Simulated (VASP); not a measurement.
# Bi (P6_3/mmc) in VASP: single point with r2SCAN

Aim: the single point of Bi with r2SCAN.

All numbers are computed with VASP 6.6.1; they aren't measurements. Logs are shortened: lines on timing, memory, paths and dates and some standing lists are left out, and cuts for length are marked.

## Step 1: The cell of the first run

Symmetry: P6_3/mmc, No. 194, hexagonal system. Conventional cell: a = 4.539 Å, b = 4.539 Å, c = 11.829 Å, α = 90.00°, β = 90.00°, γ = 120.00°.

This isn't the form of Bi at room conditions, which is rhombohedral.

## Step 2: Single point, r2SCAN

POSCAR

```
Bi
1.0
    4.5390002997      0.0000000000      0.0000000000
   -2.2695001499      3.9308895674      0.0000000000
    0.0000000000      0.0000000000     11.8290000000
Bi
2
Direct
    0.3333333333      0.6666666667      0.2500000000
    0.6666666667      0.3333333333      0.7500000000
```

INCAR.step1

```
SYSTEM = Bi
PREC = Accurate
ENCUT = 550
ISMEAR = 0
SIGMA = 0.1
LREAL = .FALSE.
LASPH = .TRUE.
NELM = 120
NBANDS = 22
GGA = PE
ALGO = Normal
EDIFF = 1E-5
LWAVE = .TRUE.
LCHARG = .FALSE.
GGA_COMPAT = .FALSE.
```

INCAR.step2

```
SYSTEM = Bi
PREC = Accurate
ENCUT = 550
EDIFF = 1E-6
ISMEAR = 0
SIGMA = 0.1
LREAL = .FALSE.
LASPH = .TRUE.
NELM = 120
ALGO = Normal
ISIF = 2
LWAVE = .FALSE.
LCHARG = .FALSE.
METAGGA = R2SCAN
LMIXTAU = .TRUE.
NBANDS = 22
ISTART = 1
GGA_COMPAT = .FALSE.
```

KPOINTS

```
Automatic mesh
0
G
  6 6 2
  0 0 0
```

Potentials or basis: VASP PAW PBE potentials, release 64 (Bi_d).

Run with:

```
$ cat potpaw_PBE.64/Bi_d/POTCAR > POTCAR
$ cp INCAR.step1 INCAR
$ mpirun -np 1 vasp_std > vasp.out
$ cp INCAR.step2 INCAR
$ mpirun -np 1 vasp_std > vasp.out
```

OUTCAR:

```text
SYSTEM = Bi
   PREC = Accurate
   ENCUT = 550
   EDIFF = 1E-6
   ISMEAR = 0
   LREAL = .FALSE.
   LASPH = .TRUE.
   NELM = 120
   ISIF = 2
   METAGGA = R2SCAN
   ISTART = 1

 ion  position               nearest neighbor table
   1  0.333  0.667  0.250-
   2  0.667  0.333  0.750-

  LATTYP: Found a hexagonal cell.
 ALAT       =     4.5390002997
 C/A-ratio  =     2.6060804624

  Lattice vectors:

 A1 = (   4.5390002997,   0.0000000000,   0.0000000000)
 A2 = (  -2.2695001499,   3.9308895674,   0.0000000000)
 A3 = (   0.0000000000,   0.0000000000,  11.8290000000)

Analysis of symmetry for initial positions (statically):
=====================================================================
 Subroutine PRICEL returns:
 Original cell was already a primitive cell.

 Routine SETGRP: Setting up the symmetry group for a
 hexagonal supercell.

 Subroutine GETGRP returns: Found 24 space group operations
 (whereof 12 operations were pure point group operations)
 out of a pool of 24 trial point group operations.

The static configuration has the point symmetry D_3d.
 The point group associated with its full space group is D_6h.

Analysis of symmetry for dynamics (positions and initial velocities):
=====================================================================
 Subroutine PRICEL returns:
 Original cell was already a primitive cell.

 Routine SETGRP: Setting up the symmetry group for a
 hexagonal supercell.

 Subroutine GETGRP returns: Found 24 space group operations
 (whereof 12 operations were pure point group operations)
 out of a pool of 24 trial point group operations.

The dynamic configuration has the point symmetry D_3d.
 The point group associated with its full space group is D_6h.

 Subroutine INISYM returns: Found 24 space group operations
 (whereof 12 operations are pure point group operations),
 and found     1 'primitive' translations

----------------------------------------------------------------------------------------

                                     Primitive cell

  volume of cell :     211.0567

  direct lattice vectors                    reciprocal lattice vectors
     4.539000300  0.000000000  0.000000000     0.220312830  0.127197672  0.000000000
[... 67 lines left out ...]
   ISTART =      1    job   : 0-new  1-cont  2-samecut
   ICHARG =      0    charge: 1-file 2-atom 10-const
   ISPIN  =      1    spin polarized calculation?
   LNONCOLLINEAR =      F non collinear calculations
   LSORBIT =      F    spin-orbit coupling
   LASPH  =      T    aspherical Exc in radial PAW
   ENCUT  =  550.0 eV  40.42 Ry    6.36 a.u.   8.68  8.68 22.62*2*pi/ulx,y,z
   NELM   =    120;   NELMIN=  2; NELMDL=  0     # of ELM steps
   EDIFF  = 0.1E-05   stopping-criterion for ELM
   LREAL  =      F    real-space projection
   EDIFFG = 0.1E-04   stopping-criterion for IOM
   NSW    =      0    number of steps for IOM
   IBRION =     -1    ionic relax: 0-MD 1-quasi-New 2-CG
   NFREE  =      0    steps in history (QN), initial steepest desc. (CG)
   ISIF   =      2    stress and relaxation
   ISYM   =      2    0-nonsym 1-usesym 2-fastsym
   POTIM  = 0.5000    time-step for ionic-motion
   TEBEG  =    0.0;   TEEND  =   0.0 temperature during run
   PSTRESS=    0.0 pullay stress
   NELECT =      30.0000    total number of electrons
   NUPDOWN=      -1.0000    fix difference up-down
   EMIN   =  10.00;   EMAX   =-10.00  energy-range for DOS
   EFERMI =   0.00;   METHOD = LEGACY
   ISMEAR =     0;   SIGMA  =   0.10  broadening in eV -4-tet -1-fermi 0-gaus
   EFERMI_NEDOS =   21; number of points for ismear=-14 and -15
   IALGO  =     38    algorithm
   IMIX   =      4    mixing-type and parameters
     AMIX     =   0.40;   BMIX     =  1.00
     AMIX_MAG =   1.60;   BMIX_MAG =  1.00
  volume/ion in A,a.u.               =     105.53       712.14
  Fermi-wavevector in a.u.,A,eV,Ry     =   0.854376  1.614536  9.931679  0.729958
  Thomas-Fermi vector in A             =   1.970962
   LORBIT       =      0    0 simple, 1 ext, 2 COOP (PROOUT), +10 PAW based schemes
   METAGGA = R2SCAN    functional components
   LHFCALC =     F    Hartree Fock is set to
   AEXX    =    0.0000 exact exchange contribution
   IVDW    =     0    specifies the selected vdW correction
   LEPSILON=     F    determine dielectric tensor
   LRPA    =     F    only Hartree local field effects (RPA)
 non-spin polarized calculation
 Gauss-broadening in eV      SIGMA  =   0.10
  energy-cutoff  :      550.00
  volume of cell :      211.06
 maximum number of plane-waves:      6207
 NGX is ok and might be reduce to    36

 number of electron      29.9999990 magnetization

 Free energy of the ion-electron system (eV)
  ---------------------------------------------------
  ext. energy  EPLUGINS =         0.00000000
  ---------------------------------------------------
  free energy    TOTEN  =      -111.83912600 eV

  energy without entropy =     -111.78226461  energy(sigma->0) =     -111.81069531

 E-fermi :  -1.1635     XC(G=0):  -5.6394

 val. band max:       -1.1821525642   @ k =   0.3333   0.1667   0.0000
 cond. band min:      -1.1571104511   @ k =   0.5000  -0.0000   0.0000
 fundamental gap:      0.0250421132
 Fermi energy:        -1.1634911783

 k-point     1 :       0.0000    0.0000    0.0000
  band No.  band energies     occupation
      1     -24.7939      2.00000
      2     -24.7939      2.00000
      3     -24.7939      2.00000
      4     -24.7939      2.00000
      5     -24.7031      2.00000
      6     -24.7031      2.00000
[... 339 lines left out ...]
     21       4.8665      0.00000
     22       4.8665      0.00000

------------------------ aborting loop because EDIFF is reached ----------------------------------------

  FORCE on cell =-STRESS in cart. coord.  units (eV):
  Direction    XX          YY          ZZ          XY          YZ          ZX
  --------------------------------------------------------------------------------------
  -------------------------------------------------------------------------------------
  Total       -6.5948296     -6.5948296     -0.5771691      0.0000000      0.0000000      0.0000000
  in kB      -50.0627930    -50.0627930     -4.3814170      0.0000000      0.0000000      0.0000000
  external PRESSURE =     -34.8356677 kB  Pullay stress =       0.0000000 kB

 VOLUME and BASIS-vectors are now :
 -----------------------------------------------------------------------------
  energy-cutoff  :      550.00
  volume of cell :      211.06
      direct lattice vectors                 reciprocal lattice vectors
     4.539000300  0.000000000  0.000000000     0.220312830  0.127197672  0.000000000
    -2.269500150  3.930889567  0.000000000     0.000000000  0.254395343  0.000000000
     0.000000000  0.000000000 11.829000000     0.000000000  0.000000000  0.084538000

 POSITION                                       TOTAL-FORCE (eV/Angst)
 -----------------------------------------------------------------------------------
     -0.00000      2.62059      2.95725         0.000000      0.000000      0.000000
      2.26950      1.31030      8.87175        -0.000000     -0.000000      0.000000
 -----------------------------------------------------------------------------------
    total drift:                                0.000000     -0.000000      0.000000

  FREE ENERGIE OF THE ION-ELECTRON SYSTEM (eV)
  ---------------------------------------------------
  free  energy   TOTEN  =      -111.8391259981 eV

  energy  without entropy=     -111.7822646134  energy(sigma->0) =     -111.81069531
```

OUTCAR.step1:

```text
SYSTEM = Bi
   PREC = Accurate
   ENCUT = 550
   ISMEAR = 0
   LREAL = .FALSE.
   LASPH = .TRUE.
[... 562 lines left out ...]
     -0.00000      2.62059      2.95725        -0.000000     -0.000000      0.000000
      2.26950      1.31030      8.87175         0.000000      0.000000      0.000000
 -----------------------------------------------------------------------------------
    total drift:                                0.000000     -0.000000      0.000000

  FREE ENERGIE OF THE ION-ELECTRON SYSTEM (eV)
  ---------------------------------------------------
  free  energy   TOTEN  =        -3.1945665152 eV

  energy  without entropy=       -3.1339066391  energy(sigma->0) =       -3.16423658
```

Wall time 4.3 min (1 thread of Intel Xeon 8481C, shared host); peak memory 0.39 GiB.

What came out:

| Quantity | Value |
| --- | --- |
| Free energy | -111.8391 eV |
| Pressure | -3.5 GPa |
| Band gap on the k mesh | zero (bands 15 and 16 overlap by 2.26 eV) |

Caveat: the cell stands under tension; the PAW data sets were made with another functional, which shifts forces and pressure a little; spin-orbit coupling is left out, which moves the levels of the heavy elements.

The gap in the log of VASP goes by the Fermi energy; the results here count the filled bands.